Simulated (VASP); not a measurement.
# CdHg3Se4 (Amm2) in VASP: single point with PBE

Aim: the single point of CdHg3Se4 with PBE.

All numbers are computed with VASP 6.6.1; they aren't measurements. Logs are shortened: lines on timing, memory, paths and dates and some standing lists are left out, and cuts for length are marked.

### Step 1. The cell of the first run

The structure is orthorhombic, space group Amm2 (No. 38). The conventional cell has a = 4.421 Å, b = 8.833 Å, c = 12.470 Å, α = 90.00°, β = 90.00°, γ = 90.00°. Within 3.5 Å of Cd (site symmetry mm2) lie 4 Se at 2.69 Å. Hg (site symmetry m) has 4 Se at 2.71 Å within 3.6 Å. Within 3.6 Å of Hg (site symmetry mm2) lie 4 Se at 2.71 Å. Se (site symmetry mm2) has 4 Hg at 2.71 Å within 3.6 Å. Within 3.5 Å of Se (site symmetry mm2) lie 2 Cd at 2.69 Å and 2 Hg at 2.71 Å. Se (site symmetry m) has 1 Cd at 2.69 Å and 3 Hg at 2.71 Å within 3.5 Å.

### Step 2. Single point, PBE

Input file INCAR:

```
  ALGO = Normal
  EDIFF = 1E-6
  ENCUT = 520
  GGA = PE
  ISIF = 2
  ISMEAR = 0
  LASPH = True
  LCHARG = False
  LREAL = False
  LWAVE = False
  NBANDS = 46
  NELM = 60
  PREC = Accurate
  SIGMA = 0.1
```

Input file KPOINTS:

```
k-points
0
Gamma
  8 6 6
```

Input file POSCAR:

```
CdHg3Se4
1.0
    4.4209831000      0.0000000000      0.0000000000
    0.0000000000      4.4164311000      6.2347922000
    0.0000000000     -4.4164311000      6.2347922000
Cd Hg Se
1 3 4
Direct
    0.5000000000      0.4993910000      0.4993910000
    0.0000000000      0.4996540000      0.0002890000
    0.0000000000      0.0002890000      0.4996540000
    0.5000000000      0.0004200000      0.0004200000
    0.0000000000      0.8752400000      0.8752400000
    0.0000000000      0.3764590000      0.3764590000
    0.5000000000      0.3758100000      0.8727370000
    0.5000000000      0.8727370000      0.3758100000
```

Potentials or basis: VASP PAW PBE potentials, release 64 (Cd, Hg, Se).

Started as:

```sh
$ cat potpaw_PBE.64/Cd/POTCAR potpaw_PBE.64/Hg/POTCAR potpaw_PBE.64/Se/POTCAR > POTCAR
$ mpirun -np 1 vasp_std > vasp.out
```

OUTCAR:

```text
EDIFF = 1E-6
   ENCUT = 520
   GGA = PE
   ISIF = 2
   ISMEAR = 0
   LASPH = True
   LREAL = False
   NELM = 60
   PREC = Accurate

 ion  position               nearest neighbor table
   1  0.500  0.499  0.499-   6 2.69   6 2.69   8 2.69   7 2.69
   2  0.000  0.500  0.000-   5 2.71   7 2.71   7 2.71   6 2.71
   3  0.000  0.000  0.500-   5 2.71   8 2.71   8 2.71   6 2.71
   4  0.500  0.000  0.000-   7 2.71   8 2.71   5 2.71   5 2.71
   5  0.000  0.875  0.875-   4 2.71   4 2.71   2 2.71   3 2.71
   6  0.000  0.376  0.376-   1 2.69   1 2.69   3 2.71   2 2.71
   7  0.500  0.376  0.873-   1 2.69   4 2.71   2 2.71   2 2.71
   8  0.500  0.873  0.376-   1 2.69   4 2.71   3 2.71   3 2.71

  LATTYP: Found a base centered orthorhombic cell.
 ALAT       =     8.8328622000
 B/A-ratio  =     1.4117263598
 C/A-ratio  =     0.5005153482

  Lattice vectors:

 A1 = (   0.0000000000,   4.4164311000,  -6.2347922000)
 A2 = (   0.0000000000,   4.4164311000,   6.2347922000)
 A3 = (   4.4209831000,   0.0000000000,   0.0000000000)

Analysis of symmetry for initial positions (statically):
=====================================================================
 Subroutine PRICEL returns:
 Original cell was already a primitive cell.

 Routine SETGRP: Setting up the symmetry group for a
 base centered orthorhombic supercell.

 Subroutine GETGRP returns: Found  4 space group operations
 (whereof  4 operations were pure point group operations)
 out of a pool of  8 trial point group operations.

The static configuration has the point symmetry C_2v.

Analysis of symmetry for dynamics (positions and initial velocities):
=====================================================================
 Subroutine PRICEL returns:
 Original cell was already a primitive cell.

 Routine SETGRP: Setting up the symmetry group for a
 base centered orthorhombic supercell.

 Subroutine GETGRP returns: Found  4 space group operations
 (whereof  4 operations were pure point group operations)
 out of a pool of  8 trial point group operations.

The dynamic configuration has the point symmetry C_2v.

 Subroutine INISYM returns: Found  4 space group operations
 (whereof  4 operations are pure point group operations),
 and found     1 'primitive' translations

----------------------------------------------------------------------------------------

                                     Primitive cell

  volume of cell :     243.4682

  direct lattice vectors                    reciprocal lattice vectors
     4.420983100  0.000000000  0.000000000     0.226194034  0.000000000  0.000000000
     0.000000000  4.416431100  6.234792200     0.000000000  0.113213586  0.080195135
     0.000000000 -4.416431100  6.234792200     0.000000000 -0.113213586  0.080195135

  length of vectors
     4.420983100  7.640516831  7.640516831     0.226194034  0.138739236  0.138739236

  position of ions in fractional coordinates (direct lattice)
     0.500000000  0.499391000  0.499391000
     0.000000000  0.499654000  0.000289000
     0.000000000  0.000289000  0.499654000
     0.500000000  0.000420000  0.000420000
     0.000000000  0.875240000  0.875240000
     0.000000000  0.376459000  0.376459000
     0.500000000  0.375810000  0.872737000
     0.500000000  0.872737000  0.375810000

  ion indices of the primitive-cell ions
   primitive index   ion index
                 1           1
                 2           2
                 3           3
                 4           4
                 5           5
                 6           6
                 7           7
                 8           8

----------------------------------------------------------------------------------------

 KPOINTS: k-points

Automatic generation of k-mesh.
 Grid dimensions read from file:
 generate k-points for:    8    6    6

 Generating k-lattice:

  Cartesian coordinates                     Fractional coordinates (reciprocal lattice)
     0.028274254  0.000000000  0.000000000     0.125000000  0.000000000  0.000000000
     0.000000000  0.018868931  0.013365856     0.000000000  0.166666667  0.000000000
     0.000000000 -0.018868931  0.013365856     0.000000000  0.000000000  0.166666667

  Length of vectors
     0.028274254  0.023123206  0.023123206

  Shift w.r.t. Gamma in fractional coordinates (k-lattice)
     0.000000000  0.000000000  0.000000000

 Subroutine IBZKPT returns following result:
 ===========================================

 Found     65 irreducible k-points:

 Following reciprocal coordinates:
            Coordinates               Weight
  0.000000  0.000000  0.000000      1.000000
  0.125000  0.000000  0.000000      2.000000
  0.250000  0.000000  0.000000      2.000000
  0.375000  0.000000  0.000000      2.000000
  0.500000  0.000000  0.000000      1.000000
  0.000000  0.166667  0.000000      4.000000
[... 16 lines left out ...]
  0.250000  0.166667  0.166667      4.000000
  0.375000  0.166667  0.166667      4.000000
 [... further k-points ...]
   k-points           NKPTS =     65   k-points in BZ     NKDIM =     65   number of bands    NBANDS=     46
   number of dos      NEDOS =    301   number of ions     NIONS =      8
   total plane-waves  NPLWV = 129600
   dimension x,y,z NGX =    36 NGY =   60 NGZ =   60
   dimension x,y,z NGXF=    72 NGYF=  120 NGZF=  120
   ions per type =               1   3   4
   NGX,Y,Z   is equivalent  to a cutoff of  13.54, 13.06, 13.06 a.u.
   NGXF,Y,Z  is equivalent  to a cutoff of  27.07, 26.11, 26.11 a.u.
 SYSTEM =  unknown system
   PREC   = accura    normal or accurate (medium, high low for compatibility)
   ISTART =      0    job   : 0-new  1-cont  2-samecut
   ICHARG =      2    charge: 1-file 2-atom 10-const
   ISPIN  =      1    spin polarized calculation?
   LNONCOLLINEAR =      F non collinear calculations
   LSORBIT =      F    spin-orbit coupling
   LASPH  =      T    aspherical Exc in radial PAW
   ENCUT  =  520.0 eV  38.22 Ry    6.18 a.u.   8.22 14.21 14.21*2*pi/ulx,y,z
   NELM   =     60;   NELMIN=  2; NELMDL= -5     # of ELM steps
   EDIFF  = 0.1E-05   stopping-criterion for ELM
   LREAL  =      F    real-space projection
   EDIFFG = 0.1E-04   stopping-criterion for IOM
   NSW    =      0    number of steps for IOM
   IBRION =     -1    ionic relax: 0-MD 1-quasi-New 2-CG
   NFREE  =      0    steps in history (QN), initial steepest desc. (CG)
   ISIF   =      2    stress and relaxation
   ISYM   =      2    0-nonsym 1-usesym 2-fastsym
   POTIM  = 0.5000    time-step for ionic-motion
   TEBEG  =    0.0;   TEEND  =   0.0 temperature during run
   PSTRESS=    0.0 pullay stress
   NELECT =      72.0000    total number of electrons
   NUPDOWN=      -1.0000    fix difference up-down
   EMIN   =  10.00;   EMAX   =-10.00  energy-range for DOS
   EFERMI =   0.00;   METHOD = LEGACY
   ISMEAR =     0;   SIGMA  =   0.10  broadening in eV -4-tet -1-fermi 0-gaus
   EFERMI_NEDOS =   21; number of points for ismear=-14 and -15
   IALGO  =     38    algorithm
   IMIX   =      4    mixing-type and parameters
     AMIX     =   0.40;   BMIX     =  1.00
     AMIX_MAG =   1.60;   BMIX_MAG =  1.00
  volume/ion in A,a.u.               =      30.43       205.38
  Fermi-wavevector in a.u.,A,eV,Ry     =   1.090699  2.061122 16.185820  1.189624
  Thomas-Fermi vector in A             =   2.226929
   LORBIT       =      0    0 simple, 1 ext, 2 COOP (PROOUT), +10 PAW based schemes
   GGA     = PE    functional components
   LHFCALC =     F    Hartree Fock is set to
   AEXX    =    0.0000 exact exchange contribution
   IVDW    =     0    specifies the selected vdW correction
   LEPSILON=     F    determine dielectric tensor
   LRPA    =     F    only Hartree local field effects (RPA)
 non-spin polarized calculation
 Gauss-broadening in eV      SIGMA  =   0.10
  energy-cutoff  :      520.00
  volume of cell :      243.47
 maximum number of plane-waves:      6636
 NGX is ok and might be reduce to    36

 number of electron      72.0000002 magnetization

 Free energy of the ion-electron system (eV)
  ---------------------------------------------------
  ext. energy  EPLUGINS =         0.00000000
  ---------------------------------------------------
  free energy    TOTEN  =       -17.74567867 eV

  energy without entropy =      -17.74478495  energy(sigma->0) =      -17.74523181

 E-fermi :   0.9252     XC(G=0):  -8.6445

 val. band max:        0.8619076431   @ k =   0.0000   0.0000   0.0000
 cond. band min:       1.2902597745   @ k =   0.0000   0.1667   0.0000
 fundamental gap:      0.4283521314
 Fermi energy:         0.9251768049

 k-point     1 :       0.0000    0.0000    0.0000
  band No.  band energies     occupation
      1     -11.9029      2.00000
      2     -11.5309      2.00000
      3     -11.5167      2.00000
      4     -11.3959      2.00000
      5      -7.1049      2.00000
      6      -7.0006      2.00000
[... 38 lines left out ...]
     45       7.1160      0.00000
     46       7.1367      0.00000

 k-point     2 :       0.1250    0.0000    0.0000
  band No.  band energies     occupation
      1     -11.8672      2.00000
      2     -11.5123      2.00000
      3     -11.5010      2.00000
      4     -11.3964      2.00000
      5      -7.0959      2.00000
      6      -6.9899      2.00000
[... 38 lines left out ...]
     45       6.7329      0.00000
     46       6.7578      0.00000

 k-point     3 :       0.2500    0.0000    0.0000
  band No.  band energies     occupation
      1     -11.7716      2.00000
      2     -11.4668      2.00000
      3     -11.4648      2.00000
      4     -11.4037      2.00000
      5      -7.0655      2.00000
      6      -6.9842      2.00000
[... 38 lines left out ...]
     45       6.8584      0.00000
     46       7.0860      0.00000

 k-point     4 :       0.3750    0.0000    0.0000
  band No.  band energies     occupation
      1     -11.6477      2.00000
      2     -11.4589      2.00000
      3     -11.4206      2.00000
      4     -11.4067      2.00000
      5      -7.0255      2.00000
      6      -6.9780      2.00000
[... 920 lines left out ...]
     45       6.7359      0.00000
     46       6.7893      0.00000

 k-point    23 :       0.2500    0.1667    0.1667
  band No.  band energies     occupation
      1     -11.7483      2.00000
      2     -11.4712      2.00000
      3     -11.4672      2.00000
      4     -11.4211      2.00000
      5      -7.0646      2.00000
      6      -6.9863      2.00000
[... 38 lines left out ...]
     45       6.9422      0.00000
     46       7.0646      0.00000

 k-point    24 :       0.3750    0.1667    0.1667
  band No.  band energies     occupation
      1     -11.6345      2.00000
      2     -11.4698      2.00000
      3     -11.4206      2.00000
      4     -11.4079      2.00000
      5      -7.0248      2.00000
      6      -6.9790      2.00000
[... 38 lines left out ...]
     45       7.0808      0.00000
     46       7.1741      0.00000

 [... further k-points ...]

------------------------ aborting loop because EDIFF is reached ----------------------------------------

  FORCE on cell =-STRESS in cart. coord.  units (eV):
  Direction    XX          YY          ZZ          XY          YZ          ZX
  --------------------------------------------------------------------------------------
  -------------------------------------------------------------------------------------
  Total        0.2914878      0.3153869      0.3366080      0.0000000      0.0000000      0.0000000
  in kB        1.9181770      2.0754484      2.2150970      0.0000000      0.0000000      0.0000000
  external PRESSURE =       2.0695741 kB  Pullay stress =       0.0000000 kB

 VOLUME and BASIS-vectors are now :
 -----------------------------------------------------------------------------
  energy-cutoff  :      520.00
  volume of cell :      243.47
      direct lattice vectors                 reciprocal lattice vectors
     4.420983100  0.000000000  0.000000000     0.226194034  0.000000000  0.000000000
     0.000000000  4.416431100  6.234792200     0.000000000  0.113213586  0.080195135
     0.000000000 -4.416431100  6.234792200     0.000000000 -0.113213586  0.080195135

 POSITION                                       TOTAL-FORCE (eV/Angst)
 -----------------------------------------------------------------------------------
      2.21049      0.00000      6.22720         0.000000      0.000000     -0.001697
      0.00000      2.20541      3.11704         0.000000     -0.000396     -0.002299
      0.00000     -2.20541      3.11704         0.000000      0.000396     -0.002299
      2.21049      0.00000      0.00524         0.000000      0.000000     -0.002631
      0.00000      0.00000     10.91388         0.000000      0.000000      0.002130
      0.00000      0.00000      4.69429         0.000000      0.000000      0.000449
      2.21049     -2.19464      7.78443         0.000000     -0.000184      0.003174
      2.21049      2.19464      7.78443         0.000000      0.000184      0.003174
 -----------------------------------------------------------------------------------
    total drift:                                0.000000      0.000000     -0.000292

  FREE ENERGIE OF THE ION-ELECTRON SYSTEM (eV)
  ---------------------------------------------------
  free  energy   TOTEN  =       -17.7456786682 eV

  energy  without entropy=      -17.7447849495  energy(sigma->0) =      -17.74523181
```

Wall time 15 min (1 thread of Intel Xeon 8481C, shared host); peak memory 0.79 GiB.

Results:

```
Free energy            : -17.7457 eV
Pressure               : 0.2 GPa
Largest force          : 0.003 eV/Å
Band gap on the k mesh : zero (filled and empty bands touch)
```

Forces on the atoms (eV/Å):
```
Cd   0.000  0.000 -0.002
Hg   0.000  0.000 -0.002
Hg   0.000  0.000 -0.002
Hg   0.000  0.000 -0.003
Se   0.000  0.000  0.002
Se   0.000  0.000  0.000
Se   0.000  0.000  0.003
Se   0.000  0.000  0.003
```

Caveat: semilocal functionals underestimate gaps, and a narrow one can read as zero; spin-orbit coupling is left out, which moves the levels of the heavy elements.

The gap in the log of VASP goes by the Fermi energy; the results here count the filled bands.